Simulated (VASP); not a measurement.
Wanted: the native input for a VASP 6.6.1 run.

```yaml
Task: single point
Functional: LDA
Potentials_or_basis: VASP PAW LDA potentials, release 64 (Cs_sv, Cl)
Cutoff: 500 eV
k_mesh: 4 × 2 × 1
Occupations: methfessel-paxton, width 0.1 eV
Spin: collinear spin, ferromagnetic start
Starting_moments: "[0.23, 1.12] μB"
Fixed_moment: 2 μB
Dipole_correction: no
Further_INCAR_settings: ALGO = Normal; EDIFF = 1e-06; NBANDS = 19; ISYM = 0
```

The structure of CsCl lies in POSCAR:

```
CsCl
1.0
    0.0000000000      3.5065508129      3.5065508129
    3.5065508129      0.0000000000      3.5065508129
    3.5065508129      3.5065508129      0.0000000000
Cs Cl
1 1
Direct
    0.0000000000      0.0000000000      0.0000000000
    0.5000000000      0.5000000000      0.5000000000
```

One way to write it, as run:

INCAR

```
SYSTEM = CsCl
  PREC = Accurate
  ENCUT = 500
  EDIFF = 1E-6
  ISMEAR = 1
  SIGMA = 0.1
  LREAL = .FALSE.
  LASPH = .TRUE.
  NELM = 200
  ALGO = Normal
  ISIF = 2
  LWAVE = .FALSE.
  LCHARG = .TRUE.
  ISPIN = 2
  MAGMOM = 0.23 1.12
  LORBIT = 11
  NUPDOWN = 2.0
  LELF = .TRUE.
  LVHAR = .TRUE.
  ISYM = 0
  NBANDS = 19
  GGA_COMPAT = .FALSE.
```

KPOINTS

```
regular mesh
0
G
  4 2 1
  0 0 0
```

Potentials or basis: VASP PAW LDA potentials, release 64 (Cs_sv, Cl).

The run is started by

```bash
$ cat potpaw_LDA.64/Cs_sv/POTCAR potpaw_LDA.64/Cl/POTCAR > POTCAR
$ mpirun -np 1 vasp_std > vasp.out
```

It gave:

The pressure is 1.3 GPa, the net moment is 2.00 μB per cell and the site moments are Cs +0.14; Cl +0.73 μB. The valence electrons inside the program's atomic spheres are Cs 6.53; Cl 4.89.

Caveat: the k points lie up to 1.55 Å⁻¹ apart; the total moment is fixed, so each spin has its own Fermi level.

Wall time 12 s on 1 thread of Intel(R) Xeon(R) 6975P-C (Granite Rapids), on a shared host, peak memory 0.18 GiB.
